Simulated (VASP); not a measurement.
Input of a VASP 6.6.1 run:

INCAR

```
  PREC = Accurate
  ENCUT = 520
  EDIFF = 1E-7
  ISMEAR = 0
  SIGMA = 0.1
  LREAL = False
  LASPH = True
  NELM = 100
  ALGO = Normal
  ISIF = 2
  LWAVE = False
  LCHARG = True
  GGA = PE
  LELF = True
  LVHAR = True
  NBANDS = 61
```

KPOINTS

```
regular mesh
0
Gamma
  8 6 4
```

File POSCAR:

```
AlGa5As6
1.0
   -4.0625899962      0.0000000000      0.0000000000
    0.0000000000      5.7399153458      0.0000000000
    0.0000000000      0.0000000000    -12.1813691119
Al As Ga
1 6 5
Direct
    0.0000000000      0.0007727632      0.0000000000
    1.0000000000      0.7506962497      0.8338932328
    0.5000000000      0.2483285282      1.0000000000
    1.0000000000      0.7501252463      0.5000000000
    0.5000000000      0.2498163610      0.6667953206
    1.0000000000      0.7506962497      0.1661067672
    0.5000000000      0.2498163610      0.3332046794
    0.5000000000      0.5000633093      0.8334848434
    0.0000000000     -0.0002016386      0.6667883402
    0.5000000000      0.5000248995      0.5000000000
    0.0000000000     -0.0002016386      0.3332116598
    0.5000000000      0.5000633093      0.1665151566
```

Potentials or basis: VASP PAW PBE potentials, release 64 (Al, As, Ga_d).

Launch:

```bash
$ cat potpaw_PBE.64/Al/POTCAR potpaw_PBE.64/As/POTCAR potpaw_PBE.64/Ga_d/POTCAR > POTCAR
$ mpirun -np 1 vasp_std > vasp.out
```

(1) What does it give for the band gap on the k mesh?

(2) What does it give for the largest force?

## Answers

(1) 0.41 eV.

(2) 0.009 eV/Å.

Caveat: semilocal functionals underestimate gaps, and a narrow one can read as zero.

Time and hardware: the PBE single point behind this (12 atoms in its input) needed 36 min (wall time) on one MPI rank of Intel Xeon 6975P-C (Granite Rapids). The host was shared with other jobs, which can slow a run.
